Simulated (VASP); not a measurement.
Na4IN:

```
Na I N
1.0
     4.02269   -3.81954    0.00000
     4.02269    3.81954    0.00000
    -0.58911    0.00000    4.15553
Na I N
4 1 1
Cartesian
  5.1566 0.0000 3.9242
  3.7281 -2.3333 2.0778
  3.7281 2.3333 2.0778
  2.2996 0.0000 0.2313
  3.7281 0.0000 2.0778
  0.0000 0.0000 0.0000
```

The cell was generated, and may not be a known phase.

```yaml
Program: VASP 6.6.1
Task: relaxation of cell and atoms
Functional: PBE
Potentials_or_basis: VASP PAW PBE potentials, release 64 (Na_pv, I, N)
Cutoff: 600 eV
k_mesh: 2 × 2 × 3
Occupations: gaussian, width 0.15 eV
Spin: no spin polarisation
```

At the start: pressure 17.4 GPa; volume 21.28 Å³/atom.

Problem. How do energy, volume and symmetry change on relaxing?

Solution. Over 13 steps the energy falls by 790.4 meV/atom and the volume is 29.91 Å³/atom (+40.5 %); space group C2/m (No. 12, to 0.1 Å) before, Cmmm (No. 65, to 0.1 Å).

Step by step:
```csv
step,energy change (eV),largest force (eV/Å),pressure (GPa),volume (Å³)
1,0.0000,4.8177,17.41,127.70
2,-4.3181,0.6007,-0.11,174.21
3,-4.3446,0.5498,-0.40,177.05
4,-4.3689,0.4667,-0.92,182.81
5,-4.4864,0.3903,-0.47,178.75
6,-4.6211,0.2232,0.69,170.86
7,-4.6313,0.1407,1.39,167.24
8,-4.7063,0.1543,0.86,171.76
9,-4.7173,0.2250,0.56,175.15
10,-4.7185,0.2064,0.62,174.45
11,-4.7383,0.1208,0.00,178.98
12,-4.7392,0.1129,-0.16,180.22
13,-4.7423,0.0589,-0.07,179.46
```

Final structure:
```xyz
6
Lattice="4.6652 -4.6973 0.3167 4.6652 4.6973 0.3167 -0.2936 0.0000 4.0747" Properties=species:S:1:pos:R:3 pbc="T T T"
Na    6.7389    0.0000    4.5411
Na    4.5184   -3.2912    2.3541
Na    4.5184    3.2912    2.3541
Na    2.2980    0.0000    0.1670
I     4.5184    0.0000    2.3541
N     0.0000    0.0000    0.0000
```

Caveat: the k points lie up to 0.51 Å⁻¹ apart in the final cell; the volume moved by over 15 % at a fixed basis, so the end points are rough; the relaxation stopped at a loose force limit of 0.08 eV/Å, so its end isn't a converged minimum.

The PBE cell relaxation behind this (6 atoms in its input) took 4.8 min on one MPI rank of Intel Xeon 8481C. Launch command: `mpirun -np 1 vasp_std > vasp.out`. The host was shared with other jobs.
